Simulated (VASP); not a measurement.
Set up this calculation in VASP 6.6.1, as the native input.

* Task: single point
* Functional: PBEsol
* Potentials or basis: VASP PAW PBE potentials, release 64 (Hg, P)
* Cutoff: 500 eV
* k mesh: 10 × 10 × 10
* Occupations: gaussian, width 0.05 eV
* Spin: no spin polarisation
* Dipole correction: no
* Further INCAR settings: ALGO = Normal; EDIFF = 1e-06; NBANDS = 16

The structure of HgP lies in POSCAR:

```
HgP
1.0
    0.0000000000      2.8882806949      2.8882806949
    2.8882806949      0.0000000000      2.8882806949
    2.8882806949      2.8882806949      0.0000000000
Hg P
1 1
Direct
    0.0000000000      0.0000000000      0.0000000000
    0.2500000000      0.2500000000      0.2500000000
```

One way to write it, as run:

INCAR

```
PREC = Accurate
ENCUT = 500
EDIFF = 1E-6
ISMEAR = 0
SIGMA = 0.05
LREAL = F
LASPH = T
NELM = 120
ALGO = Normal
ISIF = 2
LWAVE = F
LCHARG = F
GGA = PS
NBANDS = 16
GGA_COMPAT = F
```

KPOINTS

```
Automatic mesh
0
Gamma
  10 10 10
```

Potentials or basis: VASP PAW PBE potentials, release 64 (Hg, P).

The run is started by

```sh
$ cat potpaw_PBE.64/Hg/POTCAR potpaw_PBE.64/P/POTCAR > POTCAR
$ mpirun -np 1 vasp_std > vasp.out
```

Results of the run:

```
Pressure               : 0.4 GPa
Band gap on the k mesh : zero (an odd number of electrons rules out a gap without spin polarisation)
```

Caveat: the PAW data sets were made with another functional, which shifts forces and pressure a little; spin-orbit coupling is left out, which moves the levels of the heavy elements; an odd number of electrons without spin polarisation forces a metal; a magnetic or distorted state may lie lower.

It took 22 s on 1 thread of Intel Xeon 8481C, on a shared host, peak memory 0.19 GiB.
